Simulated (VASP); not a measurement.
# BAs (F-43m) in VASP: a series of runs, part 2 of 2

VASP 6.6.1.

### 4 Single point, PBE

The input, INCAR:

```
  PREC = Accurate
  ENCUT = 520
  EDIFF = 1E-6
  ISMEAR = 0
  SIGMA = 0.05
  LREAL = False
  LASPH = True
  NELM = 100
  ALGO = Normal
  ISIF = 2
  LWAVE = False
  LCHARG = False
  GGA = PE
  ISYM = 0
  NBANDS = 16
```

The input, KPOINTS:

```
Automatic mesh
0
Gamma
  12 12 10
```

The input, POSCAR:

```
BAs
1.0
    0.0000000000     -2.4044111616     -2.4044111616
   -2.4044111616      0.0000000000     -2.4044111616
    2.4044111616      2.4044111616     -4.8088223233
B As
2 2
Direct
    0.0000000000      0.0000000000      0.0000000000
    0.5000000000      0.5000000000      0.5000000000
    0.3750000000      0.3750000000      0.8750000000
    0.8750000000      0.8750000000      0.3750000000
```

Potentials or basis: VASP PAW PBE potentials, release 64 (B, As).

The run is started by

```console
> cat potpaw_PBE.64/B/POTCAR potpaw_PBE.64/As/POTCAR > POTCAR
> mpirun -np 1 vasp_std > vasp.out
```

OUTCAR:

```text
PREC = Accurate
   ENCUT = 520
   EDIFF = 1E-6
   ISMEAR = 0
   LREAL = False
   LASPH = True
   NELM = 100
   ISIF = 2
   GGA = PE
   ISYM = 0

 ion  position               nearest neighbor table
   1  0.000  0.000  0.000-   3 2.08   3 2.08   3 2.08   4 2.08
   2  0.500  0.500  0.500-   4 2.08   4 2.08   4 2.08   3 2.08
   3  0.375  0.375  0.875-   1 2.08   1 2.08   1 2.08   2 2.08
   4  0.875  0.875  0.375-   2 2.08   2 2.08   2 2.08   1 2.08

IMPORTANT INFORMATION: All symmetrisations will be switched off!
NOSYMM: (Re-)initialisation of all symmetry stuff for point group C_1.

----------------------------------------------------------------------------------------

                                     Primitive cell

  volume of cell :      55.6015

  direct lattice vectors                    reciprocal lattice vectors
     0.000000000 -2.404411162 -2.404411162     0.103975561 -0.311926684 -0.103975561
    -2.404411162  0.000000000 -2.404411162    -0.311926684  0.103975561 -0.103975561
     2.404411162  2.404411162 -4.808822323     0.103975561  0.103975561 -0.103975561

  length of vectors
     3.400350874  3.400350874  5.889580478     0.344847924  0.344847924  0.180090955

  position of ions in fractional coordinates (direct lattice)
     0.000000000  0.000000000  0.000000000
     0.500000000  0.500000000  0.500000000
     0.375000000  0.375000000  0.875000000
     0.875000000  0.875000000  0.375000000

  ion indices of the primitive-cell ions
   primitive index   ion index
                 1           1
                 2           2
                 3           3
                 4           4

----------------------------------------------------------------------------------------

 KPOINTS: Automatic mesh

Automatic generation of k-mesh.
 Grid dimensions read from file:
 generate k-points for:   12   12   10

 Generating k-lattice:

  Cartesian coordinates                     Fractional coordinates (reciprocal lattice)
     0.008664630 -0.025993890 -0.008664630     0.083333333  0.000000000  0.000000000
    -0.025993890  0.008664630 -0.008664630     0.000000000  0.083333333  0.000000000
     0.010397556  0.010397556 -0.010397556     0.000000000  0.000000000  0.100000000

  Length of vectors
     0.028737327  0.028737327  0.018009095

  Shift w.r.t. Gamma in fractional coordinates (k-lattice)
     0.000000000  0.000000000  0.000000000

 -----------------------------------------------------------------------------
|                                                                             |
|           W    W    AA    RRRRR   N    N  II  N    N   GGGG   !!!           |
|           W    W   A  A   R    R  NN   N  II  NN   N  G    G  !!!           |
|           W    W  A    A  R    R  N N  N  II  N N  N  G       !!!           |
|           W WW W  AAAAAA  RRRRR   N  N N  II  N  N N  G  GGG   !            |
|           WW  WW  A    A  R   R   N   NN  II  N   NN  G    G                |
|           W    W  A    A  R    R  N    N  II  N    N   GGGG   !!!           |
|                                                                             |
|     Your reciprocal lattice and k-lattice belong to different lattice       |
|     classes:                                                                |
|                                                                             |
|        The reciprocal lattice is rhombohedral (trigonal),                   |
|        whereas your k-lattice is base-centered monoclinic.                  |
|                                                                             |
|     Results are often still useful ...                                      |
|                                                                             |
 -----------------------------------------------------------------------------

 WARNING: IBZKPT: internal override: KBLOWUP is changed to .FALSE.
      ... skipping the blow-up phase ...

 Subroutine IBZKPT returns following result:
 ===========================================

 Found    724 irreducible k-points:

 Following reciprocal coordinates:
            Coordinates               Weight
  0.000000  0.000000  0.000000      1.000000
  0.083333  0.000000  0.000000      2.000000
  0.166667  0.000000  0.000000      2.000000
  0.250000  0.000000  0.000000      2.000000
  0.333333  0.000000  0.000000      2.000000
  0.416667  0.000000  0.000000      2.000000
[... 16 lines left out ...]
  0.250000  0.166667  0.000000      2.000000
  0.333333  0.166667  0.000000      2.000000
 [... further k-points ...]
   k-points           NKPTS =    724   k-points in BZ     NKDIM =    724   number of bands    NBANDS=     16
   number of dos      NEDOS =    301   number of ions     NIONS =      4
   total plane-waves  NPLWV =  37632
   dimension x,y,z NGX =    28 NGY =   28 NGZ =   48
   dimension x,y,z NGXF=    56 NGYF=   56 NGZF=   96
   ions per type =               2   2
   NGX,Y,Z   is equivalent  to a cutoff of  13.69, 13.69, 13.55 a.u.
   NGXF,Y,Z  is equivalent  to a cutoff of  27.38, 27.38, 27.10 a.u.
 SYSTEM =  unknown system
   PREC   = accura    normal or accurate (medium, high low for compatibility)
   ISTART =      0    job   : 0-new  1-cont  2-samecut
   ICHARG =      2    charge: 1-file 2-atom 10-const
   ISPIN  =      1    spin polarized calculation?
   LNONCOLLINEAR =      F non collinear calculations
   LSORBIT =      F    spin-orbit coupling
   LASPH  =      T    aspherical Exc in radial PAW
   ENCUT  =  520.0 eV  38.22 Ry    6.18 a.u.   6.32  6.32 10.95*2*pi/ulx,y,z
   NELM   =    100;   NELMIN=  2; NELMDL= -5     # of ELM steps
   EDIFF  = 0.1E-05   stopping-criterion for ELM
   LREAL  =      F    real-space projection
   EDIFFG = 0.1E-04   stopping-criterion for IOM
   NSW    =      0    number of steps for IOM
   IBRION =     -1    ionic relax: 0-MD 1-quasi-New 2-CG
   NFREE  =      0    steps in history (QN), initial steepest desc. (CG)
   ISIF   =      2    stress and relaxation
   ISYM   =      0    0-nonsym 1-usesym 2-fastsym
   POTIM  = 0.5000    time-step for ionic-motion
   TEBEG  =    0.0;   TEEND  =   0.0 temperature during run
   PSTRESS=    0.0 pullay stress
   NELECT =      16.0000    total number of electrons
   NUPDOWN=      -1.0000    fix difference up-down
   EMIN   =  10.00;   EMAX   =-10.00  energy-range for DOS
   EFERMI =   0.00;   METHOD = LEGACY
   ISMEAR =     0;   SIGMA  =   0.05  broadening in eV -4-tet -1-fermi 0-gaus
   EFERMI_NEDOS =   21; number of points for ismear=-14 and -15
   IALGO  =     38    algorithm
   IMIX   =      4    mixing-type and parameters
     AMIX     =   0.40;   BMIX     =  1.00
     AMIX_MAG =   1.60;   BMIX_MAG =  1.00
  volume/ion in A,a.u.               =      13.90        93.80
  Fermi-wavevector in a.u.,A,eV,Ry     =   1.080818  2.042451 15.893898  1.168169
  Thomas-Fermi vector in A             =   2.216819
   LORBIT       =      0    0 simple, 1 ext, 2 COOP (PROOUT), +10 PAW based schemes
   GGA     = PE    functional components
   LHFCALC =     F    Hartree Fock is set to
   AEXX    =    0.0000 exact exchange contribution
   IVDW    =     0    specifies the selected vdW correction
   LEPSILON=     F    determine dielectric tensor
   LRPA    =     F    only Hartree local field effects (RPA)
 non-spin polarized calculation
 Gauss-broadening in eV      SIGMA  =   0.05
  energy-cutoff  :      520.00
  volume of cell :       55.60
 maximum number of plane-waves:      1513
 NGX is ok and might be reduce to    28
   NGX = 13   NGY = 13   NGZ = 21

 number of electron      15.9999999 magnetization

 Free energy of the ion-electron system (eV)
  ---------------------------------------------------
  ext. energy  EPLUGINS =         0.00000000
  ---------------------------------------------------
  free energy    TOTEN  =       -22.82752013 eV

  energy without entropy =      -22.82752013  energy(sigma->0) =      -22.82752013

 E-fermi :   6.1153     XC(G=0): -10.4983

 val. band max:        5.9080988730   @ k =   0.0000   0.0000   0.0000
 cond. band min:       7.1129183587   @ k =   0.0000  -0.4167   0.4000
 fundamental gap:      1.2048194857
 Fermi energy:         6.1152872465

 k-point     1 :       0.0000    0.0000    0.0000
  band No.  band energies     occupation
      1      -9.3129      2.00000
      2      -6.5133      2.00000
      3      -2.7363      2.00000
      4       4.1205      2.00000
      5       4.1205      2.00000
      6       5.9081      2.00000
[... 433 lines left out ...]
      3      -1.6132      2.00000
      4       0.6972      2.00000
      5       1.0585      2.00000
      6       2.3069      2.00000
[... 8 lines left out ...]
     15      12.5425      0.00000
     16      15.2301      0.00000

 [... further k-points ...]
[... 5 lines left out ...]
  --------------------------------------------------------------------------------------
  -------------------------------------------------------------------------------------
  Total        0.2213904      0.2213904      0.2214561     -0.0001511      0.0000814      0.0000815
  in kB        6.3794496      6.3794502      6.3813422     -0.0043542      0.0023457      0.0023494
  external PRESSURE =       6.3800807 kB  Pullay stress =       0.0000000 kB

 VOLUME and BASIS-vectors are now :
 -----------------------------------------------------------------------------
  energy-cutoff  :      520.00
  volume of cell :       55.60
      direct lattice vectors                 reciprocal lattice vectors
     0.000000000 -2.404411162 -2.404411162     0.103975561 -0.311926684 -0.103975561
    -2.404411162  0.000000000 -2.404411162    -0.311926684  0.103975561 -0.103975561
     2.404411162  2.404411162 -4.808822323     0.103975561  0.103975561 -0.103975561

 POSITION                                       TOTAL-FORCE (eV/Angst)
 -----------------------------------------------------------------------------------
      0.00000      0.00000      0.00000        -0.000050     -0.000051      0.000044
      0.00000      0.00000     -4.80882        -0.000050     -0.000050      0.000044
      1.20221      1.20221     -6.01103         0.000050      0.000050     -0.000044
     -1.20221     -1.20221     -6.01103         0.000050      0.000050     -0.000044
 -----------------------------------------------------------------------------------
    total drift:                               -0.000011     -0.000011      0.000035

  FREE ENERGIE OF THE ION-ELECTRON SYSTEM (eV)
  ---------------------------------------------------
  free  energy   TOTEN  =       -22.8275201317 eV

  energy  without entropy=      -22.8275201317  energy(sigma->0) =      -22.82752013
```

OSZICAR:

```text
N       E                     dE             d eps       ncg     rms          rms(c)
DAV:   1     0.373582420197E+02    0.37358E+02   -0.66980E+03 23168   0.878E+02
DAV:   2    -0.213986849168E+02   -0.58757E+02   -0.53329E+02 32824   0.145E+02
DAV:   3    -0.240173915175E+02   -0.26187E+01   -0.26041E+01 30520   0.297E+01
DAV:   4    -0.240297577247E+02   -0.12366E-01   -0.12365E-01 27432   0.237E+00
DAV:   5    -0.240298141372E+02   -0.56412E-04   -0.56412E-04 29968   0.158E-01    0.678E+00
DAV:   6    -0.229434399914E+02    0.10864E+01   -0.11255E+00 28712   0.682E+00    0.335E+00
DAV:   7    -0.228405270135E+02    0.10291E+00   -0.32823E-01 29480   0.319E+00    0.132E+00
DAV:   8    -0.228270151440E+02    0.13512E-01   -0.29343E-02 25976   0.111E+00    0.175E-01
DAV:   9    -0.228271690528E+02   -0.15391E-03   -0.21750E-03 26688   0.320E-01    0.685E-02
DAV:  10    -0.228274897940E+02   -0.32074E-03   -0.51610E-04 28072   0.127E-01    0.240E-02
DAV:  11    -0.228275207169E+02   -0.30923E-04   -0.37000E-05 29760   0.388E-02    0.139E-02
DAV:  12    -0.228275201317E+02    0.58523E-06   -0.44859E-06 24504   0.121E-02
   1 F= -.22827520E+02 E0= -.22827520E+02  d E =-.205058E-11
```

stdout:

```text
POSCAR found type information on POSCAR B As
 POSCAR found :  2 types and       4 ions
 scaLAPACK will be used
 LDA part: xc-table for (Slater+PW92), standard interpolation
 -----------------------------------------------------------------------------
|                                                                             |
|           W    W    AA    RRRRR   N    N  II  N    N   GGGG   !!!           |
|           W    W   A  A   R    R  NN   N  II  NN   N  G    G  !!!           |
|           W    W  A    A  R    R  N N  N  II  N N  N  G       !!!           |
|           W WW W  AAAAAA  RRRRR   N  N N  II  N  N N  G  GGG   !            |
|           WW  WW  A    A  R   R   N   NN  II  N   NN  G    G                |
|           W    W  A    A  R    R  N    N  II  N    N   GGGG   !!!           |
|                                                                             |
|     Your reciprocal lattice and k-lattice belong to different lattice       |
|     classes:                                                                |
|                                                                             |
|        The reciprocal lattice is rhombohedral (trigonal),                   |
|        whereas your k-lattice is base-centered monoclinic.                  |
|                                                                             |
|     Results are often still useful ...                                      |
|                                                                             |
 -----------------------------------------------------------------------------

 POSCAR, INCAR and KPOINTS ok, starting setup
 FFT: planning ... GRIDC
 FFT: planning ... GRID_SOFT
 FFT: planning ... GRID
 WAVECAR not read
 entering main loop
```

Run time: 4.2 min. Hardware: 1 thread of Intel Xeon 6975P-C (Granite Rapids), shared host; peak memory 0.65 GiB.

What came out:

```yaml
Free_energy: -22.8275 eV
Pressure: 0.6 GPa
Band_gap_on_the_k_mesh: 1.20 eV
```

### 5 Single point, PBE

The input, INCAR:

```
PREC = Accurate ; ENCUT = 520
EDIFF = 1E-7 ; ISMEAR = 0
SIGMA = 0.05 ; LREAL = Auto
LASPH = T ; NELM = 80
ALGO = Normal ; ISIF = 2
LWAVE = F ; LCHARG = T
GGA = PE ; LELF = T
LVHAR = T ; NBANDS = 46
```

The input, KPOINTS:

```
Automatic mesh
0
Gamma
  6 6 6
```

The input, POSCAR:

```
BAs
1.0
    0.0000000000      4.8088223233     -4.8088223233
    4.8088223233      4.8088223233      0.0000000000
    4.8088223233      0.0000000000     -4.8088223233
B As
8 8
Direct
    0.0000000000      0.0000000000      0.5000000000
    0.0000000000      0.5000000000      0.5000000000
    0.5000000000      0.0000000000      0.5000000000
    0.5000000000      0.5000000000      0.5000000000
    0.0000000000      0.0000000000      1.0000000000
    0.0000000000      0.5000000000      1.0000000000
    0.5000000000      0.0000000000      1.0000000000
    0.5000000000      0.5000000000      1.0000000000
    0.1250000000      0.1250000000      0.1250000000
    0.1250000000      0.6250000000      0.1250000000
    0.6250000000      0.1250000000      0.1250000000
    0.6250000000      0.6250000000      0.1250000000
    0.1250000000      0.1250000000      0.6250000000
    0.1250000000      0.6250000000      0.6250000000
    0.6250000000      0.1250000000      0.6250000000
    0.6250000000      0.6250000000      0.6250000000
```

The run is started by

```console
> cat potpaw_PBE.64/B/POTCAR potpaw_PBE.64/As/POTCAR > POTCAR
> mpirun -np 1 vasp_std > vasp.out
```

It took 6.7 min on 1 thread of Intel Xeon Platinum 8488C (Sapphire Rapids), shared host; peak memory 0.43 GiB.

The run converged. Its results:

```
Free energy            : -91.3118 eV
Pressure               : 0.7 GPa
Band gap on the k mesh : 1.20 eV
```

Levels at points of the mesh, in eV from the valence-band top:
```
           k point  band 28  band 29  band 30  band 31  band 32  band 33  band 34  band 35  band 36  band 37
(0.00, 0.00, 0.00)    -1.79    -1.79     0.00     0.00     0.00     1.45     1.45     1.45     1.46     1.46
(0.50, 0.00, 0.00)    -3.11    -1.13    -1.13    -1.13    -1.13     2.39     2.39     2.39     2.39     2.39
(0.50, 0.50, 0.00)    -2.65    -1.93    -1.93    -1.93    -1.93     1.66     1.66     3.47     3.47     3.47
```

### 6 Summary

| task | spin | cell | k mesh | cutoff (eV) | smearing | gap on the mesh (eV) | pressure (GPa) |
| --- | --- | --- | --- | --- | --- | --- | --- |
| single point | collinear, zero start | a = 3.354 Å, angles 60.0°, 2 atoms | 10 × 10 × 10 | 520 | gaussian 0.01 eV | 1.15 | 6.8 |
| relaxation of cell and atoms | off | relaxed to 6 GPa from a = 3.401 Å, angles 60.0°, 2 atoms | 10 × 10 × 10 | 600 | gaussian 0.01 eV | 1.16 | 6.0 |
| single point | off | a = 3.400, b = 3.400, c = 5.890 Å, angles 73.2, 73.2, 60.0°, 4 atoms | 12 × 12 × 10 | 520 | gaussian 0.05 eV | 1.20 | 0.6 |
| single point | off | a = 6.801 Å, angles 60.0°, 16 atoms | 6 × 6 × 6 | 520 | gaussian 0.05 eV | 1.20 | 0.7 |

Alike in all rows: level PBE; potentials or basis VASP PAW PBE potentials, release 64 (B, As).

Caveats: the cell is relaxed towards a set pressure, so the enthalpy falls and the energy may rise (some runs).

Total energies depend on the potentials used, so only differences within one code and one set of settings carry meaning.
